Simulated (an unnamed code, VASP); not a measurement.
## Two plane-wave programs on Te

File INCAR:

```
SYSTEM = Te
PREC = Accurate
ENCUT = 600
EDIFF = 1E-7
ISMEAR = -1
SIGMA = 0.1
LREAL = .False.
LASPH = .True.
NELM = 100
ALGO = Normal
ISIF = 3
LWAVE = .False.
LCHARG = .False.
GGA = PE
IBRION = 2
NSW = 80
EDIFFG = -0.01
```

The input KPOINTS:

```
Automatic mesh
0
Gamma
  11 11 11
  0 0 0
```

POSCAR

```
Te
1.0
    0.0000000000      2.4339108928      2.4339108928
    2.4339108928      0.0000000000      2.4339108928
    2.4339108928      2.4339108928      0.0000000000
Te
1
Direct
    0.0000000000      0.0000000000      0.0000000000
```

Input for the unnamed code:

```yaml
crystal:
  lattice:
    - [0.0, 2.4339108928, 2.4339108928]
    - [2.4339108928, 0.0, 2.4339108928]
    - [2.4339108928, 2.4339108928, 0.0]
  atoms:
    - { symbol: Te, position: [0.0, 0.0, 0.0] }
hamiltonian:
  xc: pbe
  pseudopotentials:
    kind: paw
    paw:
      Te: "pseudopotentials/Te.paw"
basis:
  ecutwfc: 420
  fft_grid_basis: typed
kpoints:
  mp_grid: { grid: [11, 11, 11], shift: [0, 0, 0] }
magnetization:
  spin_polarized: false
scf:
  occupations: { method: fermi_dirac, width: 0.1 }
relax:
  max_steps: 60
  f_tol: 0.01
  cell: {}
```

Alike in both runs: task relaxation of cell and atoms; functional PBE; k mesh 11 × 11 × 11; occupations fermi-dirac, width 0.1 eV; no spin polarisation.

|  | VASP | unnamed code |
| --- | --- | --- |
| version | VASP 6.6.1 | unnamed code |
| potentials or method | VASP PAW PBE potentials, release 64 (Te) | plane waves (420 eV) with PAW, scalar-relativistic |
| plane-wave cutoff (eV) | 600 | 420 |
| valence electrons in the cell | 6 | 16 |

VASP gave:

```
relaxed volume (Å³/atom)                                                      : 28.27
relaxed length of the cell vector where the two differ most in proportion (Å) : 3.419
```

Task: Estimate the unnamed code's values.

Result: Relaxed volume (Å³/atom): 28.32; relaxed length of the cell vector where the two differ most in proportion (Å): 3.421.

VASP's potentials hold 6 valence electrons a cell and the unnamed code's 16, so a difference there can come from the potentials and not from the codes.

Neither program's run includes spin-orbit coupling.
